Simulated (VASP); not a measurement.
# LiRu12 (a cell with a defect) in VASP: further runs

Runs on LiRu12 (a cell with a defect). Level: PBE. Tasks: single point.

All numbers are computed with VASP 6.6.1; they aren't measurements. Logs are shortened: lines on timing, memory, paths and dates and some standing lists are left out, and cuts for length are marked.

## Step 1: The cell of the first run

The cell holds a defect, 13 atoms: a = 5.400 Å, b = 8.100 Å, c = 4.277 Å, α = 90.00°, β = 90.00°, γ = 120.00°.

## Step 2: Single point, PBE

The input, INCAR:

```
SYSTEM = LiRu12
ALGO = Normal
EDIFF = 1E-7
ENCUT = 520
GGA = PE
ISIF = 2
ISMEAR = -1
LASPH = .TRUE.
LCHARG = .FALSE.
LREAL = .FALSE.
LWAVE = .FALSE.
NBANDS = 98
NELM = 80
PREC = Accurate
SIGMA = 0.1
```

The input, KPOINTS:

```
k-points
0
G
  3 2 3
  0 0 0
```

The input, POSCAR:

```
LiRu12
1.0
    5.4000000000      0.0000000000      0.0000000000
   -4.0500000000      7.0148060000      0.0000000000
    0.0000000000      0.0000000000      4.2768000000
Ru Li
12 1
Direct
   -0.0161034753      0.0047756132     -0.0150579873
    0.1557761303      0.2126644700      0.4688786008
   -0.0075878028      0.3359323123     -0.0337401796
    0.1939746704      0.5383612890      0.4485362888
   -0.0212252551      0.6619712648      0.0450102881
    0.1774518034      0.8988987008      0.5110129068
    0.4842293623     -0.0076694922      0.0184016087
    0.6277126928      0.2112959361      0.5034371493
    0.5261118459      0.3491614736      0.0207631874
    0.6729165547      0.5555677520      0.5282220352
    0.5256747514      0.6678873229      0.0268191171
    0.6777666733      0.9002814903      0.4807098765
    0.3217842492      0.7663789989      0.7555649083
```

Potentials or basis: VASP PAW PBE potentials, release 64 (Ru_pv, Li_sv).

On the command line:

```console
> cat potpaw_PBE.64/Ru_pv/POTCAR potpaw_PBE.64/Li_sv/POTCAR > POTCAR
> mpirun -np 1 vasp_std > vasp.out
```

OUTCAR:

```text
SYSTEM = LiRu12
   EDIFF = 1E-7
   ENCUT = 520
   GGA = PE
   ISIF = 2
   ISMEAR = -1
   LASPH = .TRUE.
   LREAL = .FALSE.
   NELM = 80
   PREC = Accurate

 ion  position               nearest neighbor table
   1  0.984  0.005  0.985-   2 2.53  12 2.56  12 2.59   6 2.61  11 2.62   2 2.65   7 2.65   3 2.66
                             7 2.76   5 2.77   6 2.79   9 2.87
   2  0.156  0.213  0.469-   1 2.53   4 2.54  12 2.56   8 2.56   9 2.59   6 2.61   1 2.65   3 2.68
                             3 2.70  10 2.80   8 2.85   9 2.93
   3  0.992  0.336  0.966-   4 2.52   9 2.58   8 2.61   4 2.64   1 2.66   2 2.68   2 2.70   5 2.70
                             7 2.77  11 2.80   9 2.84   8 2.86
   4  0.194  0.538  0.449-  13 2.08  11 2.38   3 2.52  10 2.54   2 2.54   5 2.55   3 2.64  12 2.79
                             8 2.88  10 2.91  11 2.92   6 2.98   5 3.17
   5  0.979  0.662  0.045-  13 2.03  11 2.47   9 2.49  10 2.51   4 2.55   6 2.60  10 2.63   3 2.70
                             7 2.71   1 2.77   6 2.83  11 2.93   4 3.17
   6  0.177  0.899  0.511-  13 1.92   8 2.48   7 2.55   5 2.60   7 2.60   2 2.61   1 2.61  12 2.70
                            12 2.71  10 2.75   1 2.79   5 2.83   4 2.98
   7  0.484  0.992  0.018-  13 1.94  12 2.52   6 2.55   8 2.58   6 2.60   1 2.65   8 2.69   5 2.71
                            11 2.75   1 2.76   3 2.77  12 2.78   9 2.78
   8  0.628  0.211  0.503-   6 2.48   9 2.53   2 2.56   7 2.58   3 2.61   9 2.66  12 2.67  10 2.68
                             7 2.69   2 2.85   3 2.86   4 2.88
   9  0.526  0.349  0.021-   5 2.49   8 2.53  10 2.56  11 2.58   3 2.58   2 2.59  10 2.61   8 2.66
                             7 2.78   3 2.84   1 2.87   2 2.93
  10  0.673  0.556  0.528-   5 2.51   4 2.54   9 2.56  11 2.59  11 2.60   9 2.61   5 2.63   8 2.68
                             6 2.75  12 2.79   2 2.80   4 2.91
  11  0.526  0.668  0.027-  13 2.02   4 2.38   5 2.47  12 2.54   9 2.58  10 2.59  10 2.60   1 2.62
                             7 2.75   3 2.80  12 2.85   4 2.92   5 2.93
  12  0.678  0.900  0.481-  13 2.04   7 2.52  11 2.54   2 2.56   1 2.56   1 2.59   8 2.67   6 2.70
                             6 2.71   7 2.78  10 2.79   4 2.79  11 2.85
  13  0.322  0.766  0.756-   6 1.92   7 1.94  11 2.02   5 2.03  12 2.04   4 2.08

  LATTYP: Found a simple monoclinic cell.
 ALAT       =     5.4000000000
 B/A-ratio  =     0.7920000000
 C/A-ratio  =     1.3228756972
 COS(beta)  =    -0.1889822305

  Lattice vectors:

 A1 = (   5.4000000000,   0.0000000000,   0.0000000000)
 A2 = (   0.0000000000,   0.0000000000,   4.2768000000)
 A3 = (  -1.3500000000,  -7.0148060000,   0.0000000000)

Analysis of symmetry for initial positions (statically):
=====================================================================
 Subroutine PRICEL returns:
 Original cell was already a primitive cell.

 Routine SETGRP: Setting up the symmetry group for a
 simple monoclinic supercell.

 Subroutine GETGRP returns: Found  1 space group operations
 (whereof  1 operations were pure point group operations)
 out of a pool of  4 trial point group operations.

The static configuration has the point symmetry C_1 .

Analysis of symmetry for dynamics (positions and initial velocities):
=====================================================================
 Subroutine PRICEL returns:
 Original cell was already a primitive cell.

 Routine SETGRP: Setting up the symmetry group for a
 simple monoclinic supercell.

 Subroutine GETGRP returns: Found  1 space group operations
 (whereof  1 operations were pure point group operations)
 out of a pool of  4 trial point group operations.

The dynamic configuration has the point symmetry C_1 .

 Subroutine INISYM returns: Found  1 space group operations
 (whereof  1 operations are pure point group operations),
 and found     1 'primitive' translations

----------------------------------------------------------------------------------------

                                     Primitive cell

  volume of cell :     162.0050

  direct lattice vectors                    reciprocal lattice vectors
     5.400000000  0.000000000  0.000000000     0.185185185  0.106916713  0.000000000
    -4.050000000  7.014806000  0.000000000     0.000000000  0.142555617  0.000000000
     0.000000000  0.000000000  4.276800000     0.000000000  0.000000000  0.233819678

  length of vectors
     5.400000000  8.100000199  4.276800000     0.213833431  0.142555617  0.233819678

  position of ions in fractional coordinates (direct lattice)
     0.983896525  0.004775613  0.984942013
     0.155776130  0.212664470  0.468878601
     0.992412197  0.335932312  0.966259820
     0.193974670  0.538361289  0.448536289
     0.978774745  0.661971265  0.045010288
     0.177451803  0.898898701  0.511012907
     0.484229362  0.992330508  0.018401609
     0.627712693  0.211295936  0.503437149
[... 36 lines left out ...]

  Length of vectors
     0.071277810  0.071277809  0.077939893

  Shift w.r.t. Gamma in fractional coordinates (k-lattice)
     0.000000000  0.000000000  0.000000000

 -----------------------------------------------------------------------------
|                                                                             |
|           W    W    AA    RRRRR   N    N  II  N    N   GGGG   !!!           |
|           W    W   A  A   R    R  NN   N  II  NN   N  G    G  !!!           |
|           W    W  A    A  R    R  N N  N  II  N N  N  G       !!!           |
|           W WW W  AAAAAA  RRRRR   N  N N  II  N  N N  G  GGG   !            |
|           WW  WW  A    A  R   R   N   NN  II  N   NN  G    G                |
|           W    W  A    A  R    R  N    N  II  N    N   GGGG   !!!           |
|                                                                             |
|     Your reciprocal lattice and k-lattice belong to different lattice       |
|     classes:                                                                |
|                                                                             |
|        The reciprocal lattice is simple monoclinic,                         |
|        whereas your k-lattice is hexagonal.                                 |
|                                                                             |
|     Results are often still useful ...                                      |
|                                                                             |
 -----------------------------------------------------------------------------

 Subroutine IBZKPT returns following result:
 ===========================================

 Found     10 irreducible k-points:

 Following reciprocal coordinates:
            Coordinates               Weight
  0.000000  0.000000  0.000000      1.000000
  0.333333  0.000000  0.000000      2.000000
  0.000000  0.500000  0.000000      1.000000
  0.333333  0.500000  0.000000      2.000000
  0.000000  0.000000  0.333333      2.000000
  0.333333  0.000000  0.333333      2.000000
 -0.333333  0.000000  0.333333      2.000000
  0.000000  0.500000  0.333333      2.000000
  0.333333  0.500000  0.333333      2.000000
 -0.333333  0.500000  0.333333      2.000000
   k-points           NKPTS =     10   k-points in BZ     NKDIM =     10   number of bands    NBANDS=     98
   number of dos      NEDOS =    301   number of ions     NIONS =     13
   total plane-waves  NPLWV =  76800
   dimension x,y,z NGX =    40 NGY =   60 NGZ =   32
   dimension x,y,z NGXF=    80 NGYF=  120 NGZF=   64
   ions per type =              12   1
   NGX,Y,Z   is equivalent  to a cutoff of  12.31, 12.31, 12.44 a.u.
   NGXF,Y,Z  is equivalent  to a cutoff of  24.63, 24.63, 24.88 a.u.
 SYSTEM =  LiRu12
   PREC   = accura    normal or accurate (medium, high low for compatibility)
   ISTART =      0    job   : 0-new  1-cont  2-samecut
   ICHARG =      2    charge: 1-file 2-atom 10-const
   ISPIN  =      1    spin polarized calculation?
   LNONCOLLINEAR =      F non collinear calculations
   LSORBIT =      F    spin-orbit coupling
   LASPH  =      T    aspherical Exc in radial PAW
   ENCUT  =  520.0 eV  38.22 Ry    6.18 a.u.  10.04 15.06  7.95*2*pi/ulx,y,z
   NELM   =     80;   NELMIN=  2; NELMDL= -5     # of ELM steps
   EDIFF  = 0.1E-06   stopping-criterion for ELM
   LREAL  =      F    real-space projection
   EDIFFG = 0.1E-05   stopping-criterion for IOM
   NSW    =      0    number of steps for IOM
   IBRION =     -1    ionic relax: 0-MD 1-quasi-New 2-CG
   NFREE  =      0    steps in history (QN), initial steepest desc. (CG)
   ISIF   =      2    stress and relaxation
   ISYM   =      2    0-nonsym 1-usesym 2-fastsym
   POTIM  = 0.5000    time-step for ionic-motion
   TEBEG  =    0.0;   TEEND  =   0.0 temperature during run
   PSTRESS=    0.0 pullay stress
   NELECT =     171.0000    total number of electrons
   NUPDOWN=      -1.0000    fix difference up-down
   EMIN   =  10.00;   EMAX   =-10.00  energy-range for DOS
   EFERMI =   0.00;   METHOD = LEGACY
   ISMEAR =    -1;   SIGMA  =   0.10  broadening in eV -4-tet -1-fermi 0-gaus
   EFERMI_NEDOS =   21; number of points for ismear=-14 and -15
   IALGO  =     38    algorithm
   IMIX   =      4    mixing-type and parameters
     AMIX     =   0.40;   BMIX     =  1.00
     AMIX_MAG =   1.60;   BMIX_MAG =  1.00
  volume/ion in A,a.u.               =      12.46        84.10
  Fermi-wavevector in a.u.,A,eV,Ry     =   1.666853  3.149896 37.802432  2.778400
  Thomas-Fermi vector in A             =   2.752977
   LORBIT       =      0    0 simple, 1 ext, 2 COOP (PROOUT), +10 PAW based schemes
   GGA     = PE    functional components
   LHFCALC =     F    Hartree Fock is set to
   AEXX    =    0.0000 exact exchange contribution
   IVDW    =     0    specifies the selected vdW correction
   LEPSILON=     F    determine dielectric tensor
   LRPA    =     F    only Hartree local field effects (RPA)
 non-spin polarized calculation
  energy-cutoff  :      520.00
  volume of cell :      162.00
 maximum number of plane-waves:      4386
   NGX = 21   NGY = 31   NGZ = 15

 number of electron     171.0000002 magnetization

 Free energy of the ion-electron system (eV)
  ---------------------------------------------------
  ext. energy  EPLUGINS =         0.00000000
  ---------------------------------------------------
  free energy    TOTEN  =      -105.51293930 eV

  energy without entropy =     -105.16213629  energy(sigma->0) =     -105.33753780

 E-fermi :  13.3744     XC(G=0): -14.2314

 val. band max:       13.3458385630   @ k =   0.0000   0.0000   0.0000
 cond. band min:      13.3910982019   @ k =   0.3333   0.5000   0.0000
 fundamental gap:      0.0452596388
 Fermi energy:        13.3743917550

 k-point     1 :       0.0000    0.0000    0.0000
  band No.  band energies     occupation
      1     -32.7285      2.00000
      2     -30.4706      2.00000
      3     -30.2674      2.00000
      4     -30.2110      2.00000
      5     -30.2020      2.00000
      6     -30.1792      2.00000
[... 989 lines left out ...]
     96      14.7000      0.00000
     97      14.9446      0.00000
 [bands above 97 left out]

------------------------ aborting loop because EDIFF is reached ----------------------------------------

  FORCE on cell =-STRESS in cart. coord.  units (eV):
  Direction    XX          YY          ZZ          XY          YZ          ZX
  --------------------------------------------------------------------------------------
  -------------------------------------------------------------------------------------
  Total       32.7561816     31.5321660     32.2035229      0.0975315     -0.4046470     -0.8286147
  in kB      323.9481368    311.8430148    318.4825196      0.9645553     -4.0018294     -8.1947335
  external PRESSURE =     318.0912237 kB  Pullay stress =       0.0000000 kB

 VOLUME and BASIS-vectors are now :
 -----------------------------------------------------------------------------
  energy-cutoff  :      520.00
  volume of cell :      162.00
      direct lattice vectors                 reciprocal lattice vectors
     5.400000000  0.000000000  0.000000000     0.185185185  0.106916713  0.000000000
    -4.050000000  7.014806000  0.000000000     0.000000000  0.142555617  0.000000000
     0.000000000  0.000000000  4.276800000     0.000000000  0.000000000  0.233819678

 POSITION                                       TOTAL-FORCE (eV/Angst)
 -----------------------------------------------------------------------------------
      5.29370      0.03350      4.21240         1.260108     -0.100623     -0.207258
     -0.02010      1.49180      2.00530         0.116386      1.071631      1.183120
      3.99850      2.35650      4.13250         0.421079     -0.824453     -0.037572
     -1.13290      3.77650      1.91830        -2.793091     -0.967910      1.320080
      2.60440      4.64360      0.19250         0.295281      0.152991      0.102441
     -2.68230      6.30560      2.18550        -3.882039      0.284673     -1.866965
     -1.40410      6.96101      0.07870         0.123179      4.039632      0.942283
      2.53390      1.48220      2.15310         2.071641      1.381482      0.534890
      1.42690      2.44930      0.08880        -1.448445     -1.908166     -0.965042
      1.38370      3.89720      2.25910         0.860933     -0.118133      0.089034
      0.13370      4.68510      0.11470         1.032756     -0.329116     -0.637549
      0.01380      6.31530      2.05590         1.370721     -0.042161     -0.029323
     -1.36620      5.37600      3.23140         0.571492     -2.639848     -0.428138
 -----------------------------------------------------------------------------------
    total drift:                                0.001337      0.000404      0.000746

  FREE ENERGIE OF THE ION-ELECTRON SYSTEM (eV)
  ---------------------------------------------------
  free  energy   TOTEN  =      -105.5129392973 eV

  energy  without entropy=     -105.1621362943  energy(sigma->0) =     -105.33753780
```

It took 5.3 min on 1 thread of Intel Xeon 8481C, shared host; peak memory 0.32 GiB.

Results:

```
Free energy            : -105.5129 eV
Largest force          : 4.317 eV/Å
Band gap on the k mesh : zero (an odd number of electrons rules out a gap without spin polarisation)
```

Forces in eV/Å, atoms in the order of the input:
```
Ru   1.260 -0.101 -0.207
Ru   0.116  1.072  1.183
Ru   0.421 -0.824 -0.038
Ru  -2.793 -0.968  1.320
Ru   0.295  0.153  0.102
Ru  -3.882  0.285 -1.867
Ru   0.123  4.040  0.942
Ru   2.072  1.381  0.535
Ru  -1.448 -1.908 -0.965
Ru   0.861 -0.118  0.089
Ru   1.033 -0.329 -0.638
Ru   1.371 -0.042 -0.029
Li   0.571 -2.640 -0.428
```

Levels at points of the mesh, in eV from the Fermi level:
| k point | band 82 | band 83 | band 84 | band 85 | band 86 | band 87 | band 88 | band 89 |
| --- | --- | --- | --- | --- | --- | --- | --- | --- |
| (0.00, 0.00, 0.00) | -0.31 | -0.03 | 0.20 | 0.26 | 0.37 | 0.52 | 0.65 | 0.72 |
| (0.00, 0.50, 0.00) | -1.15 | -1.13 | -0.99 | -0.84 | 0.28 | 0.54 | 0.93 | 1.05 |

Caveat: the k points lie up to 0.49 Å⁻¹ apart, too coarse for converged energies and pressures of a metal; the cutoff is under 1.25 times the usual one of these potentials, so pressure, stress and relaxed cells hold a basis-set (Pulay) error; the atoms stand as in a frame of molecular dynamics.

## Step 3: Single point, PBE

The input, INCAR:

```
PREC     = Accurate       # precision mode
ENCUT    = 520            # plane-wave cutoff, eV
EDIFF    = 1E-7           # SCF threshold, eV
ISMEAR   = -1             # smearing method
SIGMA    = 0.1            # smearing width, eV
LREAL    = False          # projectors in reciprocal space
LASPH    = True           # aspherical terms in the spheres
NELM     = 80             # most SCF steps
ALGO     = Normal         # electronic algorithm
ISIF     = 2              # what is computed and relaxed
LWAVE    = False          # write WAVECAR
LCHARG   = False          # write CHGCAR
GGA      = PE             # functional
NBANDS   = 98             # bands
```

The input, KPOINTS:

```
regular mesh
0
Gamma
  3 2 3
```

The input, POSCAR:

```
LiRu12
1.0
    5.4000000000      0.0000000000      0.0000000000
   -4.0500000000      7.0148060000      0.0000000000
    0.0000000000      0.0000000000      4.2768000000
Ru Li
12 1
Direct
    0.0083247939      0.0012972561     -0.0244341564
    0.1685009308      0.2198777842      0.5240834269
    0.0261896591      0.3327960887      0.0007482230
    0.1517902271      0.5473993151      0.4902263374
   -0.0168420847      0.6478154920      0.0232650580
    0.1574945443      0.9078939603      0.4434390198
    0.5207945184      0.0224667653      0.0352600075
    0.6712436585      0.2170409274      0.5135615413
    0.4916011508      0.3298879541     -0.0198279087
    0.6602914060      0.5482403932      0.5235456416
    0.4755811674      0.6429971121      0.0300224467
    0.6792828081      0.9075375712      0.4635708941
    0.3573596082      0.8226029344      0.7492283951
```

Potentials or basis: VASP PAW PBE potentials, release 64 (Ru_pv, Li_sv).

On the command line:

```console
> cat potpaw_PBE.64/Ru_pv/POTCAR potpaw_PBE.64/Li_sv/POTCAR > POTCAR
> mpirun -np 1 vasp_std > vasp.out
```

It took 5.6 min on 1 thread of Intel Xeon 8481C, shared host; peak memory 0.32 GiB.

Results (log left out):

```yaml
Free_energy: -106.0347 eV
Largest_force: 3.554 eV/Å
Band_gap_on_the_k_mesh: zero (an odd number of electrons rules out a gap without spin polarisation)
```

Forces in eV/Å, atoms in the order of the input:
```
Ru  -0.859 -0.609 -0.465
Ru  -0.141  0.845 -1.770
Ru  -2.102 -0.726  0.278
Ru   0.294 -0.731  0.653
Ru  -1.386  0.137 -0.213
Ru  -0.647 -1.613  1.248
Ru  -0.039  2.437  0.177
Ru  -0.453  1.606  0.231
Ru   1.152 -0.149  1.527
Ru  -0.216  1.122 -0.757
Ru   1.892  1.962 -0.473
Ru   3.166 -1.577 -0.345
Li  -0.661 -2.706 -0.090
```

Levels at points of the mesh, in eV from the Fermi level:
```csv
k point,band 83,band 84,band 85,band 86,band 87,band 88
"(0.00, 0.00, 0.00)",-0.15,0.05,0.08,0.24,0.49,0.51
"(0.00, 0.50, 0.00)",-0.85,-0.82,-0.72,0.18,0.45,0.95
```

Caveat: the k points lie up to 0.49 Å⁻¹ apart, too coarse for converged energies and pressures of a metal; the cutoff is under 1.25 times the usual one of these potentials, so pressure, stress and relaxed cells hold a basis-set (Pulay) error; atoms lie so close that the PAW spheres overlap strongly, which falsifies energies and pressures; the atoms stand as in a frame of molecular dynamics.

The gap in the log of VASP goes by the Fermi energy; the results here count the filled bands.